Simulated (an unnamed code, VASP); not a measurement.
**Two plane-wave programs on VRe**

```
CELL_PARAMETERS angstrom
1.38482 -1.99020 0.00000
1.38482 1.99020 0.00000
0.00000 0.00000 3.81349
ATOMIC_POSITIONS crystal
V 0.50000 0.50000 0.50000
Re 0.00000 0.00000 0.00000
```

Change from the starting cell: volume scaled by 0.75, PAW files.

Alike in both runs: task electric field gradients; functional LDA; k mesh 14 × 14 × 9; occupations fermi-dirac, width 0.05 eV; no spin polarisation.

```csv
,VASP,unnamed code
version,VASP 6.6.1,unnamed code
potentials or method,"VASP PAW LDA potentials, release 64 (V_sv, Re_sv_GW)","PAW with the unnamed code's default frozen-core files, scalar-relativistic"
plane-wave cutoff (eV),410,420
valence electrons in the cell,28,28
```

VASP gave:

```
size of Vzz on the site where it differs most (V/Å²) : 191.6
```

Problem. Which values does the unnamed code return?

Solution. Size of Vzz on the site where it differs most (V/Å²): 163.9.

LDA's correlation is that of Perdew and Zunger in VASP and of Perdew and Wang (1992) in the unnamed code.

Neither program's run includes spin-orbit coupling. Noted on VASP's run: the cell as given lies far from equilibrium.

How long it took:

- unnamed code: 8.3 s of wall time on 1 thread of an Intel Xeon at 2.6 GHz (Ice Lake), started by `dft run input.yaml --threads 1 --pin off --max-ram 2048MiB --backend cpu --events-out ev --progress --plain --runs-dir out`.

Each run was timed once on a host shared with other jobs, which can slow it. A time includes anything else that the run computed. The unnamed code was a development build. These times show the scale of the cost.
